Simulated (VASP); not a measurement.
# In3SbO4 (P4/mmm) in VASP: single point with PBE

Aim: the single point of In3SbO4 with PBE.

Program: VASP 6.6.1. These are calculated values, not measurements. Logs are shortened: lines on timing, memory, paths and dates and some standing lists are left out, and cuts for length are marked.

## Step 1: The cell of the first run

The structure is tetragonal, space group P4/mmm (No. 123). Conventional cell: a = 3.849 Å, b = 3.849 Å, c = 9.126 Å, α = 90.00°, β = 90.00°, γ = 90.00°. In (site symmetry 4mm) has 4 O at 2.12 Å within 2.8 Å. In (site symmetry 4/mmm) has 8 O at 2.34 Å within 3.1 Å. Within 4.7 Å of Sb (site symmetry 4/mmm) lie 10 In at 3.60 to 4.56 Å and 8 O at 3.76 Å and 4 Sb at 3.85 Å. Within 2.8 Å of O (site symmetry 2mm) lie 4 In at 2.12 to 2.34 Å and 5 O at 2.66 to 2.72 Å.

## Step 2: Single point, PBE

INCAR reads:

```
SYSTEM = In3SbO4
ALGO     = Normal         ! electronic algorithm
EDIFF    = 1E-6           ! SCF threshold, eV
ENCUT    = 600            ! plane-wave cutoff, eV
GGA      = PE             ! functional
GGA_COMPAT= .False.      
ISIF     = 2              ! what is computed and relaxed
ISMEAR   = 0              ! smearing method
LASPH    = .True.         ! aspherical terms in the spheres
LCHARG   = .True.         ! write CHGCAR
LELF     = .True.         ! ELF
LREAL    = .False.        ! projectors in reciprocal space
LVHAR    = .True.       
LWAVE    = .False.        ! write WAVECAR
NBANDS   = 44             ! bands
NELM     = 120            ! most SCF steps
PREC     = Accurate       ! precision mode
SIGMA    = 0.15           ! smearing width, eV
```

KPOINTS reads:

```
k-points
0
Gamma
  3 3 2
  0 0 0
```

POSCAR reads:

```
In3SbO4
1.0
    3.8486206071      0.0000000000      0.0000000000
    0.0000000000      3.8486206071      0.0000000000
    0.0000000000      0.0000000000      9.1261658360
In Sb O
3 1 4
Direct
    0.5000000000      0.5000000000      0.2422816227
    0.5000000000      0.5000000000      0.7577183773
    0.0000000000      0.0000000000      0.0000000000
    0.0000000000      0.0000000000      0.5000000000
    0.0000000000      0.5000000000      0.1455703625
    0.5000000000      0.0000000000      0.1455703625
    0.0000000000      0.5000000000      0.8544296375
    0.5000000000      0.0000000000      0.8544296375
```

Potentials or basis: VASP PAW PBE potentials, release 64 (In_d, Sb, O).

Run with:

```
$ cat potpaw_PBE.64/In_d/POTCAR potpaw_PBE.64/Sb/POTCAR potpaw_PBE.64/O/POTCAR > POTCAR
$ mpirun -np 1 vasp_std > vasp.out
```

OUTCAR:

```text
SYSTEM = In3SbO4
   EDIFF = 1E-6
   ENCUT = 600
   GGA = PE
   ISIF = 2
   ISMEAR = 0
   LASPH = .True.
   LREAL = .False.
   NELM = 120
   PREC = Accurate

 ion  position               nearest neighbor table
   1  0.500  0.500  0.242-   5 2.12   6 2.12   6 2.12   5 2.12   3 3.51   3 3.51   3 3.51   3 3.51
                             4 3.60   4 3.60   4 3.60   4 3.60
   2  0.500  0.500  0.758-   7 2.12   8 2.12   8 2.12   7 2.12   3 3.51   3 3.51   3 3.51   3 3.51
                             4 3.60   4 3.60   4 3.60   4 3.60
   3  0.000  0.000  0.000-   5 2.34   6 2.34   7 2.34   8 2.34   5 2.34   7 2.34   6 2.34   8 2.34
                             1 3.51   2 3.51   1 3.51   2 3.51   1 3.51   2 3.51   1 3.51   2 3.51
   4  0.000  0.000  0.500-   1 3.60   2 3.60   1 3.60   2 3.60   1 3.60   2 3.60   1 3.60   2 3.60

   5  0.000  0.500  0.146-   1 2.12   1 2.12   3 2.34   3 2.34
   6  0.500  0.000  0.146-   1 2.12   1 2.12   3 2.34   3 2.34
   7  0.000  0.500  0.854-   2 2.12   2 2.12   3 2.34   3 2.34
   8  0.500  0.000  0.854-   2 2.12   2 2.12   3 2.34   3 2.34

  LATTYP: Found a simple tetragonal cell.
 ALAT       =     3.8486206071
 C/A-ratio  =     2.3712822769

  Lattice vectors:

 A1 = (   3.8486206071,   0.0000000000,   0.0000000000)
 A2 = (   0.0000000000,   3.8486206071,   0.0000000000)
 A3 = (   0.0000000000,   0.0000000000,   9.1261658360)

Analysis of symmetry for initial positions (statically):
=====================================================================
 Subroutine PRICEL returns:
 Original cell was already a primitive cell.

 Routine SETGRP: Setting up the symmetry group for a
 simple tetragonal supercell.

 Subroutine GETGRP returns: Found 16 space group operations
 (whereof 16 operations were pure point group operations)
 out of a pool of 16 trial point group operations.

The static configuration has the point symmetry D_4h.

Analysis of symmetry for dynamics (positions and initial velocities):
=====================================================================
 Subroutine PRICEL returns:
 Original cell was already a primitive cell.

 Routine SETGRP: Setting up the symmetry group for a
 simple tetragonal supercell.

 Subroutine GETGRP returns: Found 16 space group operations
 (whereof 16 operations were pure point group operations)
 out of a pool of 16 trial point group operations.

The dynamic configuration has the point symmetry D_4h.

 Subroutine INISYM returns: Found 16 space group operations
 (whereof 16 operations are pure point group operations),
 and found     1 'primitive' translations

----------------------------------------------------------------------------------------

                                     Primitive cell

  volume of cell :     135.1757

  direct lattice vectors                    reciprocal lattice vectors
     3.848620607  0.000000000  0.000000000     0.259833354  0.000000000  0.000000000
     0.000000000  3.848620607  0.000000000     0.000000000  0.259833354  0.000000000
     0.000000000  0.000000000  9.126165836     0.000000000  0.000000000  0.109575041

  length of vectors
     3.848620607  3.848620607  9.126165836     0.259833354  0.259833354  0.109575041

  position of ions in fractional coordinates (direct lattice)
     0.500000000  0.500000000  0.242281623
     0.500000000  0.500000000  0.757718377
     0.000000000  0.000000000  0.000000000
     0.000000000  0.000000000  0.500000000
     0.000000000  0.500000000  0.145570363
     0.500000000  0.000000000  0.145570363
     0.000000000  0.500000000  0.854429637
     0.500000000  0.000000000  0.854429637

  ion indices of the primitive-cell ions
   primitive index   ion index
                 1           1
                 2           2
                 3           3
                 4           4
                 5           5
                 6           6
                 7           7
                 8           8

----------------------------------------------------------------------------------------

 KPOINTS: k-points

Automatic generation of k-mesh.
 Grid dimensions read from file:
 generate k-points for:    3    3    2

 Generating k-lattice:

  Cartesian coordinates                     Fractional coordinates (reciprocal lattice)
     0.086611118  0.000000000  0.000000000     0.333333333  0.000000000  0.000000000
     0.000000000  0.086611118  0.000000000     0.000000000  0.333333333  0.000000000
     0.000000000  0.000000000  0.054787521     0.000000000  0.000000000  0.500000000

  Length of vectors
     0.086611118  0.086611118  0.054787521

  Shift w.r.t. Gamma in fractional coordinates (k-lattice)
     0.000000000  0.000000000  0.000000000

 Subroutine IBZKPT returns following result:
 ===========================================

 Found      6 irreducible k-points:

 Following reciprocal coordinates:
            Coordinates               Weight
  0.000000  0.000000  0.000000      1.000000
  0.333333  0.000000  0.000000      4.000000
  0.333333  0.333333  0.000000      4.000000
  0.000000  0.000000  0.500000      1.000000
  0.333333  0.000000  0.500000      4.000000
  0.333333  0.333333  0.500000      4.000000
   k-points           NKPTS =      6   k-points in BZ     NKDIM =      6   number of bands    NBANDS=     44
   number of dos      NEDOS =    301   number of ions     NIONS =      8
   total plane-waves  NPLWV =  81920
   dimension x,y,z NGX =    32 NGY =   32 NGZ =   80
   dimension x,y,z NGXF=    64 NGYF=   64 NGZF=  160
   ions per type =               3   1   4
   NGX,Y,Z   is equivalent  to a cutoff of  13.82, 13.82, 14.57 a.u.
   NGXF,Y,Z  is equivalent  to a cutoff of  27.65, 27.65, 29.15 a.u.
 SYSTEM =  In3SbO4
   PREC   = accura    normal or accurate (medium, high low for compatibility)
   ISTART =      0    job   : 0-new  1-cont  2-samecut
   ICHARG =      2    charge: 1-file 2-atom 10-const
   ISPIN  =      1    spin polarized calculation?
   LNONCOLLINEAR =      F non collinear calculations
   LSORBIT =      F    spin-orbit coupling
   LASPH  =      T    aspherical Exc in radial PAW
   ENCUT  =  600.0 eV  44.10 Ry    6.64 a.u.   7.69  7.69 18.23*2*pi/ulx,y,z
   NELM   =    120;   NELMIN=  2; NELMDL= -5     # of ELM steps
   EDIFF  = 0.1E-05   stopping-criterion for ELM
   LREAL  =      F    real-space projection
   EDIFFG = 0.1E-04   stopping-criterion for IOM
   NSW    =      0    number of steps for IOM
   IBRION =     -1    ionic relax: 0-MD 1-quasi-New 2-CG
   NFREE  =      0    steps in history (QN), initial steepest desc. (CG)
   ISIF   =      2    stress and relaxation
   ISYM   =      2    0-nonsym 1-usesym 2-fastsym
   POTIM  = 0.5000    time-step for ionic-motion
   TEBEG  =    0.0;   TEEND  =   0.0 temperature during run
   PSTRESS=    0.0 pullay stress
   NELECT =      68.0000    total number of electrons
   NUPDOWN=      -1.0000    fix difference up-down
   EMIN   =  10.00;   EMAX   =-10.00  energy-range for DOS
   EFERMI =   0.00;   METHOD = LEGACY
   ISMEAR =     0;   SIGMA  =   0.15  broadening in eV -4-tet -1-fermi 0-gaus
   EFERMI_NEDOS =   21; number of points for ismear=-14 and -15
   IALGO  =     38    algorithm
   IMIX   =      4    mixing-type and parameters
     AMIX     =   0.40;   BMIX     =  1.00
     AMIX_MAG =   1.60;   BMIX_MAG =  1.00
  volume/ion in A,a.u.               =      16.90       114.03
  Fermi-wavevector in a.u.,A,eV,Ry     =   1.302002  2.460427 23.064718  1.695209
  Thomas-Fermi vector in A             =   2.433099
   LORBIT       =      0    0 simple, 1 ext, 2 COOP (PROOUT), +10 PAW based schemes
   GGA     = PE    functional components
   LHFCALC =     F    Hartree Fock is set to
   AEXX    =    0.0000 exact exchange contribution
   IVDW    =     0    specifies the selected vdW correction
   LEPSILON=     F    determine dielectric tensor
   LRPA    =     F    only Hartree local field effects (RPA)
 non-spin polarized calculation
 Gauss-broadening in eV      SIGMA  =   0.15
  energy-cutoff  :      600.00
  volume of cell :      135.18
 maximum number of plane-waves:      4528
 NGX is ok and might be reduce to    32

 number of electron      67.9999991 magnetization

 Free energy of the ion-electron system (eV)
  ---------------------------------------------------
  ext. energy  EPLUGINS =         0.00000000
  ---------------------------------------------------
  free energy    TOTEN  =       -39.18661408 eV

  energy without entropy =      -39.16098477  energy(sigma->0) =      -39.17379943

 E-fermi :   5.6598     XC(G=0): -10.3350

 val. band max:        5.3572111203   @ k =   0.3333   0.3333   0.5000
 cond. band min:       5.6874606200   @ k =   0.3333   0.0000   0.0000
 fundamental gap:      0.3302494997
 Fermi energy:         5.6598404500

 k-point     1 :       0.0000    0.0000    0.0000
  band No.  band energies     occupation
      1     -12.5772      2.00000
      2     -12.0629      2.00000
      3     -11.6018      2.00000
      4     -11.1869      2.00000
      5      -7.8791      2.00000
      6      -7.8791      2.00000
[... 36 lines left out ...]
     43      13.5608      0.00000
     44      13.6240      0.00000

 k-point     2 :       0.3333    0.0000    0.0000
  band No.  band energies     occupation
      1     -12.2122      2.00000
      2     -11.8548      2.00000
      3     -11.7071      2.00000
      4     -11.3499      2.00000
      5      -7.8670      2.00000
      6      -7.8470      2.00000
[... 36 lines left out ...]
     43      13.7413      0.00000
     44      14.4625      0.00000

 k-point     3 :       0.3333    0.3333    0.0000
  band No.  band energies     occupation
      1     -11.9411      2.00000
      2     -11.6898      2.00000
      3     -11.6787      2.00000
      4     -11.4747      2.00000
      5      -7.8040      2.00000
      6      -7.8028      2.00000
[... 36 lines left out ...]
     43      13.8262      0.00000
     44      13.8438      0.00000

 k-point     4 :       0.0000    0.0000    0.5000
  band No.  band energies     occupation
      1     -12.5760      2.00000
      2     -12.0645      2.00000
      3     -11.6017      2.00000
      4     -11.1870      2.00000
      5      -7.8816      2.00000
      6      -7.8816      2.00000
[... 36 lines left out ...]
     43      12.9886      0.00000
     44      12.9886      0.00000

 k-point     5 :       0.3333    0.0000    0.5000
  band No.  band energies     occupation
      1     -12.2117      2.00000
      2     -11.8555      2.00000
      3     -11.7070      2.00000
      4     -11.3500      2.00000
      5      -7.8651      2.00000
      6      -7.8488      2.00000
[... 36 lines left out ...]
     43      14.0626      0.00000
     44      14.0858      0.00000

 k-point     6 :       0.3333    0.3333    0.5000
  band No.  band energies     occupation
      1     -11.9409      2.00000
      2     -11.6900      2.00000
      3     -11.6786      2.00000
      4     -11.4747      2.00000
      5      -7.8059      2.00000
      6      -7.8007      2.00000
[... 36 lines left out ...]
     43      13.9574      0.00000
     44      14.6324      0.00000

------------------------ aborting loop because EDIFF is reached ----------------------------------------

  FORCE on cell =-STRESS in cart. coord.  units (eV):
  Direction    XX          YY          ZZ          XY          YZ          ZX
  --------------------------------------------------------------------------------------
  -------------------------------------------------------------------------------------
  Total        0.3198490      0.3198490     -0.1722778      0.0000000     -0.0000000      0.0000000
  in kB        3.7910280      3.7910280     -2.0419317      0.0000000     -0.0000000      0.0000000
  external PRESSURE =       1.8467081 kB  Pullay stress =       0.0000000 kB

 VOLUME and BASIS-vectors are now :
 -----------------------------------------------------------------------------
  energy-cutoff  :      600.00
  volume of cell :      135.18
      direct lattice vectors                 reciprocal lattice vectors
     3.848620607  0.000000000  0.000000000     0.259833354  0.000000000  0.000000000
     0.000000000  3.848620607  0.000000000     0.000000000  0.259833354  0.000000000
     0.000000000  0.000000000  9.126165836     0.000000000  0.000000000  0.109575041

 POSITION                                       TOTAL-FORCE (eV/Angst)
 -----------------------------------------------------------------------------------
      1.92431      1.92431      2.21110         0.000000      0.000000      0.055706
      1.92431      1.92431      6.91506         0.000000     -0.000000     -0.055706
      0.00000      0.00000      0.00000         0.000000      0.000000      0.000000
      0.00000      0.00000      4.56308         0.000000      0.000000      0.000000
      0.00000      1.92431      1.32850         0.000000     -0.000000     -0.018648
      1.92431      0.00000      1.32850         0.000000      0.000000     -0.018648
      0.00000      1.92431      7.79767        -0.000000     -0.000000      0.018648
      1.92431      0.00000      7.79767        -0.000000     -0.000000      0.018648
 -----------------------------------------------------------------------------------
    total drift:                                0.000000     -0.000000     -0.000000

  FREE ENERGIE OF THE ION-ELECTRON SYSTEM (eV)
  ---------------------------------------------------
  free  energy   TOTEN  =       -39.1866140831 eV

  energy  without entropy=      -39.1609847724  energy(sigma->0) =      -39.17379943
```

Wall time 57 s (1 thread of Intel Xeon 8481C, shared host); peak memory 0.28 GiB.

Results:

- Free energy: -39.1866 eV
- Pressure: 0.2 GPa
- Largest force: 0.056 eV/Å
- Band gap on the k mesh: zero (bands 34 and 35 overlap by 1.64 eV)

Forces in eV/Å, atoms in the order of the input:
```
In   0.000  0.000  0.056
In   0.000  0.000 -0.056
In   0.000  0.000  0.000
Sb   0.000  0.000  0.000
O    0.000  0.000 -0.019
O    0.000  0.000 -0.019
O    0.000  0.000  0.019
O    0.000  0.000  0.019
```

Levels at points of the mesh, in eV from the Fermi level:
```
           k point  band 30  band 31  band 32  band 33  band 34  band 35  band 36  band 37
(0.00, 0.00, 0.00)    -0.62    -0.62    -0.58    -0.39     0.05     1.30     1.30     3.24
(0.00, 0.00, 0.50)    -1.19    -0.62    -0.62    -0.59     1.34     1.34     1.61     2.35
```

Caveat: the k points lie up to 0.54 Å⁻¹ apart, too coarse for converged energies and pressures of a metal; spin-orbit coupling is left out, which moves the levels of the heavy elements.

The gap in the log of VASP goes by the Fermi energy; the results here count the filled bands.